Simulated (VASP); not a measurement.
# Ag (P6_3/mmc) in VASP: further runs

Runs on Ag. Level: PBE. Tasks: single point, relaxation of cell and atoms.

Everything below comes from runs of VASP 6.6.1. Logs are shortened: lines on timing, memory, paths and dates and some standing lists are left out, and cuts for length are marked.

## (1) The cell of the first run

Symmetry: P6_3/mmc, No. 194, hexagonal system. Conventional cell: a = 2.736 Å, b = 2.736 Å, c = 8.938 Å, α = 90.00°, β = 90.00°, γ = 120.00°. Within 3.6 Å of Ag (site symmetry -3m) lie 12 Ag at 2.74 Å. Within 3.6 Å of Ag (site symmetry -6m2) lie 12 Ag at 2.74 Å.

This isn't the form of Ag at room conditions, which is fcc.

## (2) Single point, PBE

Input file INCAR:

```
SYSTEM = Ag
  ALGO = Normal
  EDIFF = 1E-6
  ENCUT = 520
  GGA = PE
  ISIF = 2
  ISMEAR = 0
  LASPH = .TRUE.
  LCHARG = .FALSE.
  LREAL = .FALSE.
  LWAVE = .FALSE.
  NBANDS = 30
  NELM = 100
  PREC = Accurate
  SIGMA = 0.1
```

Input file KPOINTS:

```
k-points
0
G
  6 6 2
  0 0 0
```

Input file POSCAR:

```
Ag
1.0
    2.7357239291      0.0000000000      0.0000000000
   -1.3678619646      2.3692064203      0.0000000000
    0.0000000000      0.0000000000      8.9376459195
Ag
4
Direct
    0.0000000000      0.0000000000      0.0000000000
    0.3333333333      0.6666666667      0.2500000000
    0.0000000000      0.0000000000      0.5000000000
    0.6666666667      0.3333333333      0.7500000000
```

Potentials or basis: VASP PAW PBE potentials, release 64 (Ag).

Started as:

```sh
$ cat potpaw_PBE.64/Ag/POTCAR > POTCAR
$ mpirun -np 1 vasp_std > vasp.out
```

OUTCAR:

```text
SYSTEM = Ag
   EDIFF = 1E-6
   ENCUT = 520
   GGA = PE
   ISIF = 2
   ISMEAR = 0
   LASPH = .TRUE.
   LREAL = .FALSE.
   NELM = 100
   PREC = Accurate

 ion  position               nearest neighbor table
   1  0.000  0.000  0.000-   2 2.74   4 2.74   2 2.74   4 2.74   4 2.74   2 2.74
   2  0.333  0.667  0.250-   1 2.74   3 2.74   1 2.74   3 2.74   1 2.74   3 2.74
   3  0.000  0.000  0.500-   2 2.74   4 2.74   2 2.74   4 2.74   4 2.74   2 2.74
   4  0.667  0.333  0.750-   1 2.74   3 2.74   1 2.74   3 2.74   1 2.74   3 2.74

  LATTYP: Found a hexagonal cell.
 ALAT       =     2.7357239291
 C/A-ratio  =     3.2670131019

  Lattice vectors:

 A1 = (   2.7357239291,   0.0000000000,   0.0000000000)
 A2 = (  -1.3678619646,   2.3692064203,   0.0000000000)
 A3 = (   0.0000000000,   0.0000000000,   8.9376459195)

Analysis of symmetry for initial positions (statically):
=====================================================================
 Subroutine PRICEL returns:
 Original cell was already a primitive cell.

 Routine SETGRP: Setting up the symmetry group for a
 hexagonal supercell.

 Subroutine GETGRP returns: Found 24 space group operations
 (whereof 12 operations were pure point group operations)
 out of a pool of 24 trial point group operations.

The static configuration has the point symmetry D_3d.
 The point group associated with its full space group is D_6h.

Analysis of symmetry for dynamics (positions and initial velocities):
=====================================================================
 Subroutine PRICEL returns:
 Original cell was already a primitive cell.

 Routine SETGRP: Setting up the symmetry group for a
 hexagonal supercell.

 Subroutine GETGRP returns: Found 24 space group operations
 (whereof 12 operations were pure point group operations)
 out of a pool of 24 trial point group operations.

The dynamic configuration has the point symmetry D_3d.
 The point group associated with its full space group is D_6h.

 Subroutine INISYM returns: Found 24 space group operations
 (whereof 12 operations are pure point group operations),
 and found     1 'primitive' translations

----------------------------------------------------------------------------------------

                                     Primitive cell

  volume of cell :      57.9293

  direct lattice vectors                    reciprocal lattice vectors
     2.735723929  0.000000000  0.000000000     0.365533960  0.211041130  0.000000000
    -1.367861965  2.369206420  0.000000000     0.000000000  0.422082260  0.000000000
     0.000000000  0.000000000  8.937645919     0.000000000  0.000000000  0.111886285

  length of vectors
     2.735723929  2.735723929  8.937645919     0.422082260  0.422082260  0.111886285

  position of ions in fractional coordinates (direct lattice)
     0.000000000  0.000000000  0.000000000
     0.333333333  0.666666667  0.250000000
     0.000000000  0.000000000  0.500000000
     0.666666667  0.333333333  0.750000000

  ion indices of the primitive-cell ions
   primitive index   ion index
                 1           1
                 2           2
                 3           3
                 4           4

----------------------------------------------------------------------------------------

 KPOINTS: k-points

Automatic generation of k-mesh.
 Grid dimensions read from file:
 generate k-points for:    6    6    2

 Generating k-lattice:

  Cartesian coordinates                     Fractional coordinates (reciprocal lattice)
     0.060922327  0.035173522  0.000000000     0.166666667 -0.000000000  0.000000000
     0.000000000  0.070347043  0.000000000     0.000000000  0.166666667  0.000000000
     0.000000000  0.000000000  0.055943143     0.000000000  0.000000000  0.500000000

  Length of vectors
     0.070347043  0.070347043  0.055943143

  Shift w.r.t. Gamma in fractional coordinates (k-lattice)
     0.000000000  0.000000000  0.000000000

 Subroutine IBZKPT returns following result:
 ===========================================

 Found     14 irreducible k-points:

 Following reciprocal coordinates:
            Coordinates               Weight
  0.000000  0.000000  0.000000      1.000000
  0.166667  0.000000  0.000000      6.000000
  0.333333  0.000000  0.000000      6.000000
  0.500000  0.000000  0.000000      3.000000
  0.166667  0.166667  0.000000      6.000000
  0.333333  0.166667  0.000000     12.000000
  0.333333  0.333333  0.000000      2.000000
  0.000000  0.000000  0.500000      1.000000
  0.166667  0.000000  0.500000      6.000000
  0.333333  0.000000  0.500000      6.000000
  0.500000  0.000000  0.500000      3.000000
  0.166667  0.166667  0.500000      6.000000
  0.333333  0.166667  0.500000     12.000000
  0.333333  0.333333  0.500000      2.000000
   k-points           NKPTS =     14   k-points in BZ     NKDIM =     14   number of bands    NBANDS=     30
   number of dos      NEDOS =    301   number of ions     NIONS =      4
   total plane-waves  NPLWV =  28000
   dimension x,y,z NGX =    20 NGY =   20 NGZ =   70
   dimension x,y,z NGXF=    40 NGYF=   40 NGZF=  140
   ions per type =               4
   NGX,Y,Z   is equivalent  to a cutoff of  12.15, 12.15, 13.02 a.u.
   NGXF,Y,Z  is equivalent  to a cutoff of  24.31, 24.31, 26.04 a.u.
 SYSTEM =  Ag
   PREC   = accura    normal or accurate (medium, high low for compatibility)
   ISTART =      0    job   : 0-new  1-cont  2-samecut
   ICHARG =      2    charge: 1-file 2-atom 10-const
   ISPIN  =      1    spin polarized calculation?
   LNONCOLLINEAR =      F non collinear calculations
   LSORBIT =      F    spin-orbit coupling
   LASPH  =      T    aspherical Exc in radial PAW
   ENCUT  =  520.0 eV  38.22 Ry    6.18 a.u.   5.09  5.09 16.62*2*pi/ulx,y,z
   NELM   =    100;   NELMIN=  2; NELMDL= -5     # of ELM steps
   EDIFF  = 0.1E-05   stopping-criterion for ELM
   LREAL  =      F    real-space projection
   EDIFFG = 0.1E-04   stopping-criterion for IOM
   NSW    =      0    number of steps for IOM
   IBRION =     -1    ionic relax: 0-MD 1-quasi-New 2-CG
   NFREE  =      0    steps in history (QN), initial steepest desc. (CG)
   ISIF   =      2    stress and relaxation
   ISYM   =      2    0-nonsym 1-usesym 2-fastsym
   POTIM  = 0.5000    time-step for ionic-motion
   TEBEG  =    0.0;   TEEND  =   0.0 temperature during run
   PSTRESS=    0.0 pullay stress
   NELECT =      44.0000    total number of electrons
   NUPDOWN=      -1.0000    fix difference up-down
   EMIN   =  10.00;   EMAX   =-10.00  energy-range for DOS
   EFERMI =   0.00;   METHOD = LEGACY
   ISMEAR =     0;   SIGMA  =   0.10  broadening in eV -4-tet -1-fermi 0-gaus
   EFERMI_NEDOS =   21; number of points for ismear=-14 and -15
   IALGO  =     38    algorithm
   IMIX   =      4    mixing-type and parameters
     AMIX     =   0.40;   BMIX     =  1.00
     AMIX_MAG =   1.60;   BMIX_MAG =  1.00
  volume/ion in A,a.u.               =      14.48        97.73
  Fermi-wavevector in a.u.,A,eV,Ry     =   1.493687  2.822659 30.355972  2.231101
  Thomas-Fermi vector in A             =   2.606056
   LORBIT       =      0    0 simple, 1 ext, 2 COOP (PROOUT), +10 PAW based schemes
   GGA     = PE    functional components
   LHFCALC =     F    Hartree Fock is set to
   AEXX    =    0.0000 exact exchange contribution
   IVDW    =     0    specifies the selected vdW correction
   LEPSILON=     F    determine dielectric tensor
   LRPA    =     F    only Hartree local field effects (RPA)
 non-spin polarized calculation
 Gauss-broadening in eV      SIGMA  =   0.10
  energy-cutoff  :      520.00
  volume of cell :       57.93
 maximum number of plane-waves:      1582
   NGX = 11   NGY = 11   NGZ = 33

 number of electron      43.9999994 magnetization

 Free energy of the ion-electron system (eV)
  ---------------------------------------------------
  ext. energy  EPLUGINS =         0.00000000
  ---------------------------------------------------
  free energy    TOTEN  =        -9.59800971 eV

  energy without entropy =       -9.58441225  energy(sigma->0) =       -9.59121098

 E-fermi :  10.8658     XC(G=0): -13.2116

 val. band max:       10.8084464138   @ k =   0.3333   0.1667   0.5000
 cond. band min:      11.0746570845   @ k =   0.5000   0.0000   0.5000
 fundamental gap:      0.2662106707
 Fermi energy:        10.8657825193

 k-point     1 :       0.0000    0.0000    0.0000
  band No.  band energies     occupation
      1       1.8694      2.00000
      2       3.3726      2.00000
      3       3.4089      2.00000
      4       3.4388      2.00000
      5       5.4262      2.00000
      6       5.4262      2.00000
[... 22 lines left out ...]
     29      26.8826      0.00000
     30      28.0003      0.00000

 k-point     2 :       0.1667    0.0000    0.0000
  band No.  band energies     occupation
      1       2.6955      2.00000
      2       3.8299      2.00000
      3       4.0552      2.00000
      4       4.0933      2.00000
      5       4.7886      2.00000
      6       4.9816      2.00000
[... 22 lines left out ...]
     29      26.0162      0.00000
     30      26.1004      0.00000

 k-point     3 :       0.3333    0.0000    0.0000
  band No.  band energies     occupation
      1       3.5826      2.00000
      2       3.7026      2.00000
      3       3.7053      2.00000
      4       4.2225      2.00000
      5       4.3620      2.00000
      6       4.5821      2.00000
[... 22 lines left out ...]
     29      23.9941      0.00000
     30      24.6775      0.00000

 k-point     4 :       0.5000    0.0000    0.0000
  band No.  band energies     occupation
      1       3.3003      2.00000
      2       3.3467      2.00000
      3       3.4337      2.00000
      4       3.9763      2.00000
      5       4.0777      2.00000
      6       4.5941      2.00000
[... 286 lines left out ...]
     29      22.4178      0.00000
     30      22.4178      0.00000

 k-point    13 :       0.3333    0.1667    0.5000
  band No.  band energies     occupation
      1       3.9213      2.00000
      2       3.9213      2.00000
      3       4.1110      2.00000
      4       4.1110      2.00000
      5       4.1999      2.00000
      6       4.1999      2.00000
[... 22 lines left out ...]
     29      20.4720      0.00000
     30      20.4720      0.00000

 k-point    14 :       0.3333    0.3333    0.5000
  band No.  band energies     occupation
      1       4.0778      2.00000
      2       4.0778      2.00000
      3       4.4933      2.00000
      4       4.4933      2.00000
      5       4.7719      2.00000
      6       4.7719      2.00000
[... 22 lines left out ...]
     29      19.5086      0.00000
     30      19.5086      0.00000

------------------------ aborting loop because EDIFF is reached ----------------------------------------

  FORCE on cell =-STRESS in cart. coord.  units (eV):
  Direction    XX          YY          ZZ          XY          YZ          ZX
  --------------------------------------------------------------------------------------
  -------------------------------------------------------------------------------------
  Total       13.1613199     13.1613199     11.6667828     -0.0000000      0.0000000      0.0000000
  in kB      364.0086579    364.0086579    322.6735591     -0.0000000      0.0000000      0.0000000
  external PRESSURE =     350.2302916 kB  Pullay stress =       0.0000000 kB

 VOLUME and BASIS-vectors are now :
 -----------------------------------------------------------------------------
  energy-cutoff  :      520.00
  volume of cell :       57.93
      direct lattice vectors                 reciprocal lattice vectors
     2.735723929  0.000000000  0.000000000     0.365533960  0.211041130  0.000000000
    -1.367861965  2.369206420  0.000000000     0.000000000  0.422082260  0.000000000
     0.000000000  0.000000000  8.937645919     0.000000000  0.000000000  0.111886285

 POSITION                                       TOTAL-FORCE (eV/Angst)
 -----------------------------------------------------------------------------------
      0.00000      0.00000      0.00000         0.000000     -0.000000      0.000000
     -0.00000      1.57947      2.23441         0.000000      0.000000     -0.000000
      0.00000      0.00000      4.46882         0.000000     -0.000000      0.000000
      1.36786      0.78974      6.70323        -0.000000      0.000000     -0.000000
 -----------------------------------------------------------------------------------
    total drift:                                0.000000     -0.000000      0.000000

  FREE ENERGIE OF THE ION-ELECTRON SYSTEM (eV)
  ---------------------------------------------------
  free  energy   TOTEN  =        -9.5980097088 eV

  energy  without entropy=       -9.5844122484  energy(sigma->0) =       -9.59121098
```

Wall time 11 s (1 thread of AMD EPYC 9R45 (Zen 5), shared host); peak memory 0.14 GiB.

Results:

* Free energy: -9.5980 eV
* Pressure: 35.0 GPa
* Band gap on the k mesh: zero (bands 22 and 23 overlap by 7.02 eV)

Stress tensor (GPa, compression positive):
```
36.40  0.00  0.00
 0.00 36.40  0.00
 0.00  0.00 32.27
```

Caveat: the k points lie up to 0.44 Å⁻¹ apart, too coarse for converged energies and pressures of a metal.

## (3) Single point, PBE

This run uses another cell than the first one, of 17.93 Å³/atom.

Input file INCAR:

```
PREC = Accurate ; ENCUT = 520
EDIFF = 1E-6 ; ISMEAR = 0
SIGMA = 0.1 ; LREAL = False
LASPH = True ; NELM = 60
ALGO = Normal ; ISIF = 2
LWAVE = False ; LCHARG = False
GGA = PE ; NBANDS = 30
```

Input file KPOINTS:

```
regular mesh
0
Gamma
  12 12 2
```

Input file POSCAR:

```
Ag
1.0
    2.9438119908      0.0000000000      0.0000000000
   -1.4719059954      2.5494159679      0.0000000000
    0.0000000000      0.0000000000      9.5565014468
Ag
4
Direct
    0.0000000000      0.0000000000      0.0000000000
    0.3333333333      0.6666666667      0.2500000000
    0.0000000000      0.0000000000      0.5000000000
    0.6666666667      0.3333333333      0.7500000000
```

Potentials or basis: VASP PAW PBE potentials, release 64 (Ag).

Started as:

```sh
$ cat potpaw_PBE.64/Ag/POTCAR > POTCAR
$ mpirun -np 1 vasp_std > vasp.out
```

Wall time 38 s (1 thread of AMD EPYC 9R45 (Zen 5), shared host); peak memory 0.19 GiB.

Results (log left out):

```yaml
Free_energy: -10.8538 eV
Pressure: -0.2 GPa
Band_gap_on_the_k_mesh: zero (bands 22 and 23 overlap by 6.28 eV)
```

Levels at points of the mesh, in eV from the Fermi level:
| k point | band 18 | band 19 | band 20 | band 21 | band 22 | band 23 | band 24 | band 25 | band 26 | band 27 |
| --- | --- | --- | --- | --- | --- | --- | --- | --- | --- | --- |
| (0.00, 0.00, 0.00) | -3.44 | -3.44 | -3.23 | -3.23 | -2.86 | -2.86 | -0.09 | 3.54 | 11.02 | 11.04 |
| (0.50, 0.00, 0.00) | -2.70 | -2.69 | -2.67 | 0.02 | 0.94 | 1.08 | 1.62 | 4.16 | 4.24 | 7.32 |
| (0.00, 0.00, 0.50) | -3.59 | -3.02 | -3.02 | -3.02 | -3.02 | -2.17 | -2.17 | 6.42 | 6.42 | 15.30 |
| (0.50, 0.00, 0.50) | -2.81 | -2.71 | -2.71 | 0.40 | 0.40 | 1.47 | 1.47 | 4.66 | 4.66 | 6.25 |

[end of part 1 of 2]

The gap in the log of VASP goes by the Fermi energy; the results here count the filled bands.